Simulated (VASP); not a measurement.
# MoS2 in VASP: notebook

MoS2 is run at these levels: PBE+D3(BJ); tasks: single point.

All numbers are computed with VASP 6.6.1; they aren't measurements. Logs are shortened: lines on timing, memory, paths and dates and some standing lists are left out, and cuts for length are marked.

## (1) The cell of the first run

The cell holds a slab with vacuum, 3 atoms: a = 3.187 Å, b = 3.187 Å, c = 32.000 Å, α = 90.00°, β = 90.00°, γ = 120.00°.

## (2) Single point, PBE+D3(BJ)

INCAR

```
PREC = Accurate
ENCUT = 400
EDIFF = 1E-6
ISMEAR = 0
SIGMA = 0.1
LREAL = F
LASPH = T
NELM = 120
ALGO = Normal
ISIF = 2
LWAVE = F
LCHARG = F
LDIPOL = T
IDIPOL = 3
DIPOL = 0.5 0.5 0.500
GGA = PE
IVDW = 12
NBANDS = 20
GGA_COMPAT = F
NELMDL = -8
```

KPOINTS

```
Automatic mesh
0
Gamma
  15 15 1
```

POSCAR

```
MoS2
1.0
    3.1870000000      0.0000000000      0.0000000000
   -1.5935000000      2.7600229619      0.0000000000
    0.0000000000      0.0000000000     32.0000000000
Mo S
1 2
Direct
    0.0000000000      0.0000000000      0.5000000000
    0.3333333333      0.6666666667      0.5535625000
    0.6666666667      0.3333333333      0.4464375000
```

Potentials or basis: VASP PAW PBE potentials, release 64 (Mo_sv, S).

Started as:

```console
$ cat potpaw_PBE.64/Mo_sv/POTCAR potpaw_PBE.64/S/POTCAR > POTCAR
$ mpirun -np 1 vasp_std > vasp.out
```

OUTCAR:

```text
PREC = Accurate
   ENCUT = 400
   EDIFF = 1E-6
   ISMEAR = 0
   LREAL = F
   LASPH = T
   NELM = 120
   ISIF = 2
   GGA = PE
   IVDW = 12
   NELMDL = -8
 IVDW          = 12

 ion  position               nearest neighbor table
   1  0.000  0.000  0.500-   2 2.51   3 2.51   3 2.51   2 2.51   3 2.51   2 2.51
   2  0.333  0.667  0.554-   1 2.51   1 2.51   1 2.51
   3  0.667  0.333  0.446-   1 2.51   1 2.51   1 2.51

  LATTYP: Found a hexagonal cell.
 ALAT       =     3.1870000000
 C/A-ratio  =    10.0407907123

  Lattice vectors:

 A1 = (   3.1870000000,   0.0000000000,   0.0000000000)
 A2 = (  -1.5935000000,   2.7600229619,   0.0000000000)
 A3 = (   0.0000000000,   0.0000000000,  32.0000000000)

Analysis of symmetry for initial positions (statically):
=====================================================================
 Subroutine PRICEL returns:
 Original cell was already a primitive cell.

 Routine SETGRP: Setting up the symmetry group for a
 hexagonal supercell.

 Subroutine GETGRP returns: Found 12 space group operations
 (whereof 12 operations were pure point group operations)
 out of a pool of 24 trial point group operations.

The static configuration has the point symmetry D_3d.

Analysis of symmetry for dynamics (positions and initial velocities):
=====================================================================
 Subroutine PRICEL returns:
 Original cell was already a primitive cell.

 Routine SETGRP: Setting up the symmetry group for a
 hexagonal supercell.

 Subroutine GETGRP returns: Found 12 space group operations
 (whereof 12 operations were pure point group operations)
 out of a pool of 24 trial point group operations.

The dynamic configuration has the point symmetry D_3d.

 Subroutine INISYM returns: Found 12 space group operations
 (whereof 12 operations are pure point group operations),
 and found     1 'primitive' translations

----------------------------------------------------------------------------------------

                                     Primitive cell

  volume of cell :     281.4782

  direct lattice vectors                    reciprocal lattice vectors
     3.187000000  0.000000000  0.000000000     0.313774710  0.181157913  0.000000000
    -1.593500000  2.760022962  0.000000000     0.000000000  0.362315826  0.000000000
     0.000000000  0.000000000 32.000000000     0.000000000  0.000000000  0.031250000

  length of vectors
     3.187000000  3.187000000 32.000000000     0.362315826  0.362315826  0.031250000

  position of ions in fractional coordinates (direct lattice)
     0.000000000  0.000000000  0.500000000
     0.333333333  0.666666667  0.553562500
     0.666666667  0.333333333  0.446437500

  ion indices of the primitive-cell ions
   primitive index   ion index
                 1           1
                 2           2
                 3           3

----------------------------------------------------------------------------------------

 KPOINTS: Automatic mesh

Automatic generation of k-mesh.
 Grid dimensions read from file:
 generate k-points for:   15   15    1

 Generating k-lattice:

  Cartesian coordinates                     Fractional coordinates (reciprocal lattice)
     0.020918314  0.012077194  0.000000000     0.066666667  0.000000000  0.000000000
     0.000000000  0.024154388  0.000000000     0.000000000  0.066666667  0.000000000
     0.000000000  0.000000000  0.031250000     0.000000000  0.000000000  1.000000000

  Length of vectors
     0.024154388  0.024154388  0.031250000

  Shift w.r.t. Gamma in fractional coordinates (k-lattice)
     0.000000000  0.000000000  0.000000000

 Subroutine IBZKPT returns following result:
 ===========================================

 Found     27 irreducible k-points:

 Following reciprocal coordinates:
            Coordinates               Weight
  0.000000  0.000000  0.000000      1.000000
  0.066667  0.000000  0.000000      6.000000
  0.133333  0.000000  0.000000      6.000000
  0.200000  0.000000  0.000000      6.000000
  0.266667  0.000000  0.000000      6.000000
  0.333333 -0.000000  0.000000      6.000000
[... 16 lines left out ...]
  0.333333  0.200000  0.000000     12.000000
  0.400000  0.200000  0.000000      6.000000
 [... further k-points ...]
   k-points           NKPTS =     27   k-points in BZ     NKDIM =     27   number of bands    NBANDS=     20
   number of dos      NEDOS =    301   number of ions     NIONS =      3
   total plane-waves  NPLWV = 120960
   dimension x,y,z NGX =    24 NGY =   24 NGZ =  210
   dimension x,y,z NGXF=    48 NGYF=   48 NGZF=  420
   ions per type =               1   2
   NGX,Y,Z   is equivalent  to a cutoff of  12.52, 12.52, 10.91 a.u.
   NGXF,Y,Z  is equivalent  to a cutoff of  25.04, 25.04, 21.82 a.u.
 SYSTEM =  unknown system
   PREC   = accura    normal or accurate (medium, high low for compatibility)
   ISTART =      0    job   : 0-new  1-cont  2-samecut
   ICHARG =      2    charge: 1-file 2-atom 10-const
   ISPIN  =      1    spin polarized calculation?
   LNONCOLLINEAR =      F non collinear calculations
   LSORBIT =      F    spin-orbit coupling
   LASPH  =      T    aspherical Exc in radial PAW
   ENCUT  =  400.0 eV  29.40 Ry    5.42 a.u.   5.20  5.20 52.18*2*pi/ulx,y,z
   NELM   =    120;   NELMIN=  2; NELMDL= -8     # of ELM steps
   EDIFF  = 0.1E-05   stopping-criterion for ELM
   LREAL  =      F    real-space projection
   EDIFFG = 0.1E-04   stopping-criterion for IOM
   NSW    =      0    number of steps for IOM
   IBRION =     -1    ionic relax: 0-MD 1-quasi-New 2-CG
   NFREE  =      0    steps in history (QN), initial steepest desc. (CG)
   ISIF   =      2    stress and relaxation
   ISYM   =      2    0-nonsym 1-usesym 2-fastsym
   POTIM  = 0.5000    time-step for ionic-motion
   TEBEG  =    0.0;   TEEND  =   0.0 temperature during run
   PSTRESS=    0.0 pullay stress
   NELECT =      26.0000    total number of electrons
   NUPDOWN=      -1.0000    fix difference up-down
   EMIN   =  10.00;   EMAX   =-10.00  energy-range for DOS
   EFERMI =   0.00;   METHOD = LEGACY
   ISMEAR =     0;   SIGMA  =   0.10  broadening in eV -4-tet -1-fermi 0-gaus
   EFERMI_NEDOS =   21; number of points for ismear=-14 and -15
   IALGO  =     38    algorithm
   IMIX   =      4    mixing-type and parameters
     AMIX     =   0.40;   BMIX     =  1.00
     AMIX_MAG =   1.60;   BMIX_MAG =  1.00
  volume/ion in A,a.u.               =      93.83       633.17
  Fermi-wavevector in a.u.,A,eV,Ry     =   0.740033  1.398459  7.451213  0.547649
  Thomas-Fermi vector in A             =   1.834338
   LORBIT       =      0    0 simple, 1 ext, 2 COOP (PROOUT), +10 PAW based schemes
   GGA     = PE    functional components
   LHFCALC =     F    Hartree Fock is set to
   AEXX    =    0.0000 exact exchange contribution
   IVDW    =    12    specifies the selected vdW correction
   LEPSILON=     F    determine dielectric tensor
   LRPA    =     F    only Hartree local field effects (RPA)
 non-spin polarized calculation
 Gauss-broadening in eV      SIGMA  =   0.10
  energy-cutoff  :      400.00
  volume of cell :      281.48
 maximum number of plane-waves:      5155
 NGX is ok and might be reduce to    24
   NGX = 11   NGY = 11   NGZ =105

 dipolmoment           0.000000      0.000000      0.000000 electrons x Angstroem

 number of electron      26.0000000 magnetization

 dipolmoment           0.000000      0.000000     -0.000000 electrons x Angstroem

 Free energy of the ion-electron system (eV)
  ---------------------------------------------------
  ext. energy  EPLUGINS =         0.00000000
  ---------------------------------------------------
  free energy    TOTEN  =       -20.79853608 eV

  energy without entropy =      -20.79080270  energy(sigma->0) =      -20.79466939

 E-fermi :  -2.7598     XC(G=0):  -2.4846

 val. band max:       -2.7702252880   @ k =   0.2667   0.2667   0.0000
 cond. band min:      -2.7036565767   @ k =   0.2000   0.1333   0.0000
 fundamental gap:      0.0665687113
 Fermi energy:        -2.7598312556

 k-point     1 :       0.0000    0.0000    0.0000
  band No.  band energies     occupation
      1     -64.5111      2.00000
      2     -38.5410      2.00000
      3     -38.4328      2.00000
      4     -38.4328      2.00000
      5     -17.1298      2.00000
      6     -16.2994      2.00000
[... 12 lines left out ...]
     19       2.0199      0.00000
     20       2.4688      0.00000

 k-point     2 :       0.0667    0.0000    0.0000
  band No.  band energies     occupation
      1     -64.5096      2.00000
      2     -38.5383      2.00000
      3     -38.4476      2.00000
      4     -38.4362      2.00000
      5     -17.0647      2.00000
      6     -16.2675      2.00000
[... 12 lines left out ...]
     19       2.1162      0.00000
     20       2.5590      0.00000

 k-point     3 :       0.1333    0.0000    0.0000
  band No.  band energies     occupation
      1     -64.5054      2.00000
      2     -38.5307      2.00000
      3     -38.4894      2.00000
      4     -38.4460      2.00000
      5     -16.8751      2.00000
      6     -16.1750      2.00000
[... 12 lines left out ...]
     19       2.3964      0.00000
     20       2.8255      0.00000

 k-point     4 :       0.2000    0.0000    0.0000
  band No.  band energies     occupation
      1     -64.4992      2.00000
      2     -38.5505      2.00000
      3     -38.5192      2.00000
      4     -38.4603      2.00000
      5     -16.5792      2.00000
      6     -16.0297      2.00000
[... 12 lines left out ...]
     19       2.8435      0.00000
     20       3.2625      0.00000

 k-point     5 :       0.2667    0.0000    0.0000
  band No.  band energies     occupation
      1     -64.4920      2.00000
      2     -38.6200      2.00000
      3     -38.5062      2.00000
      4     -38.4768      2.00000
      5     -16.2156      2.00000
      6     -15.8394      2.00000
[... 12 lines left out ...]
     19       3.4165      0.00000
     20       3.8219      0.00000

 k-point     6 :       0.3333   -0.0000    0.0000
  band No.  band energies     occupation
      1     -64.4851      2.00000
      2     -38.6857      2.00000
      3     -38.4937      2.00000
      4     -38.4926      2.00000
      5     -15.8745      2.00000
      6     -15.5870      2.00000
[... 12 lines left out ...]
     19       3.8092      0.00000
     20       4.0130      0.00000

 k-point     7 :       0.4000   -0.0000    0.0000
  band No.  band energies     occupation
      1     -64.4797      2.00000
      2     -38.7366      2.00000
      3     -38.5048      2.00000
      4     -38.4839      2.00000
      5     -15.6642      2.00000
      6     -15.2705      2.00000
[... 12 lines left out ...]
     19       3.5351      0.00000
     20       4.4681      0.00000
[... 277 lines left out ...]
 k-point    20 :       0.4000    0.1333    0.0000
  band No.  band energies     occupation
      1     -64.4754      2.00000
      2     -38.7467      2.00000
      3     -38.5463      2.00000
      4     -38.4760      2.00000
      5     -15.4491      2.00000
      6     -15.0363      2.00000
[... 12 lines left out ...]
     19       3.6715      0.00000
     20       5.3949      0.00000

 k-point    21 :       0.2000    0.2000    0.0000
  band No.  band energies     occupation
      1     -64.4835      2.00000
      2     -38.6710      2.00000
      3     -38.5274      2.00000
      4     -38.4905      2.00000
      5     -15.7144      2.00000
      6     -15.6070      2.00000
[... 12 lines left out ...]
     19       4.1295      0.00000
     20       4.2053      0.00000

 k-point    22 :       0.2667    0.2000    0.0000
  band No.  band energies     occupation
      1     -64.4784      2.00000
      2     -38.7020      2.00000
      3     -38.5564      2.00000
      4     -38.4814      2.00000
      5     -15.4680      2.00000
      6     -15.3600      2.00000
[... 12 lines left out ...]
     19       4.3670      0.00000
     20       4.6823      0.00000

 k-point    23 :       0.3333    0.2000    0.0000
  band No.  band energies     occupation
      1     -64.4750      2.00000
      2     -38.7213      2.00000
      3     -38.5775      2.00000
      4     -38.4752      2.00000
      5     -15.3537      2.00000
      6     -15.1065      2.00000
[... 12 lines left out ...]
     19       4.0070      0.00000
     20       5.2249      0.00000

 k-point    24 :       0.4000    0.2000    0.0000
  band No.  band energies     occupation
      1     -64.4737      2.00000
      2     -38.7278      2.00000
      3     -38.5854      2.00000
      4     -38.4730      2.00000
      5     -15.3127      2.00000
      6     -15.0095      2.00000
[... 12 lines left out ...]
     19       3.7693      0.00000
     20       5.7858      0.00000

 [... further k-points ...]

------------------------ aborting loop because EDIFF is reached ----------------------------------------

 vacuum level on the upper side and lower side of the slab       (xc-potential included)        -0.008        -0.008

 Edisp (eV)   -0.90892

 E8    (eV) :    -0.3936

  FORCE on cell =-STRESS in cart. coord.  units (eV):
  Direction    XX          YY          ZZ          XY          YZ          ZX
  --------------------------------------------------------------------------------------
  -------------------------------------------------------------------------------------
  Total      -3.63889    -3.63889    -5.99099     0.00000     0.00000    -0.00000
  in kB     -20.71261   -20.71261   -34.10078     0.00000     0.00000    -0.00000
  external pressure =      -25.18 kB  Pullay stress =        0.00 kB

 VOLUME and BASIS-vectors are now :
 -----------------------------------------------------------------------------
  energy-cutoff  :      400.00
  volume of cell :      281.48
      direct lattice vectors                 reciprocal lattice vectors
     3.187000000  0.000000000  0.000000000     0.313774710  0.181157913  0.000000000
    -1.593500000  2.760022962  0.000000000     0.000000000  0.362315826  0.000000000
     0.000000000  0.000000000 32.000000000     0.000000000  0.000000000  0.031250000

 POSITION                                       TOTAL-FORCE (eV/Angst)
 -----------------------------------------------------------------------------------
      0.00000      0.00000     16.00000         0.000000      0.000000      0.000000
     -0.00000      1.84002     17.71400        -0.000000     -0.000000     -1.712737
      1.59350      0.92001     14.28600         0.000000      0.000000      1.712737
 -----------------------------------------------------------------------------------
    total drift:                               -0.000000     -0.000000      0.000000

  FREE ENERGIE OF THE ION-ELECTRON SYSTEM (eV)
  ---------------------------------------------------
  free  energy   TOTEN  =       -21.7074523204 eV

  energy  without entropy=      -21.6997189375  energy(sigma->0) =      -21.70358563

 vacuum level on the upper side and lower side of the slab         2.435         2.435
```

Run time: 3.9 min. Hardware: 1 thread of Intel Xeon 8481C, shared host; peak memory 0.36 GiB.

What came out:

- Free energy: -21.7075 eV
- Largest force: 1.713 eV/Å
- Band gap on the k mesh: zero (bands 13 and 14 overlap by 0.40 eV)
- Dispersion energy per atom: -0.303 eV

Forces in eV/Å, atoms in the order of the input:
```
Mo   0.000  0.000  0.000
S    0.000  0.000 -1.713
S    0.000  0.000  1.713
```

## (3) Single point, PBE+D3(BJ)

This run uses another cell than the first one.

INCAR

```
ALGO = Normal
DIPOL = 0.5 0.5 0.500
EDIFF = 1E-6
ENCUT = 400
GGA = PE
GGA_COMPAT = False
IDIPOL = 3
ISIF = 2
ISMEAR = 0
IVDW = 12
LASPH = True
LCHARG = False
LDIPOL = True
LREAL = False
LWAVE = False
NBANDS = 20
NELM = 120
NELMDL = -8
PREC = Accurate
SIGMA = 0.1
```

KPOINTS

```
k-points
0
Gamma
  15 15 1
```

POSCAR

```
MoS2
1.0
    3.0300000000      0.0000000000      0.0000000000
   -1.5150000000      2.6240569735      0.0000000000
    0.0000000000      0.0000000000     32.0000000000
Mo S
1 2
Direct
    0.0000000000      0.0000000000      0.5000000000
    0.3333333333      0.6666666667      0.5481093750
    0.6666666667      0.3333333333      0.4518906250
```

Potentials or basis: VASP PAW PBE potentials, release 64 (Mo_sv, S).

Started as:

```console
$ cat potpaw_PBE.64/Mo_sv/POTCAR potpaw_PBE.64/S/POTCAR > POTCAR
$ mpirun -np 1 vasp_std > vasp.out
```

Run time: 5.5 min. Hardware: 1 thread of Intel Xeon 8481C, shared host; peak memory 0.32 GiB.

Results (log left out):

* Free energy: -21.6268 eV
* Largest force: 2.297 eV/Å
* Band gap on the k mesh: zero (bands 13 and 14 overlap by 0.50 eV)
* Dispersion energy per atom: -0.350 eV

Forces on the atoms (eV/Å):
```
Mo   0.000  0.000  0.000
S    0.000  0.000  2.297
S    0.000  0.000 -2.297
```

Levels at points of the mesh, in eV from the Fermi level:
```
           k point  band 9  band 10  band 11  band 12  band 13  band 14  band 15  band 16  band 17  band 18
(0.00, 0.00, 0.00)   -4.31    -3.46    -1.36    -1.10    -1.10     0.00     0.00     3.74     3.74     4.36
```

(Continued in part 2 of 2.)

The gap in the log of VASP goes by the Fermi energy; the results here count the filled bands.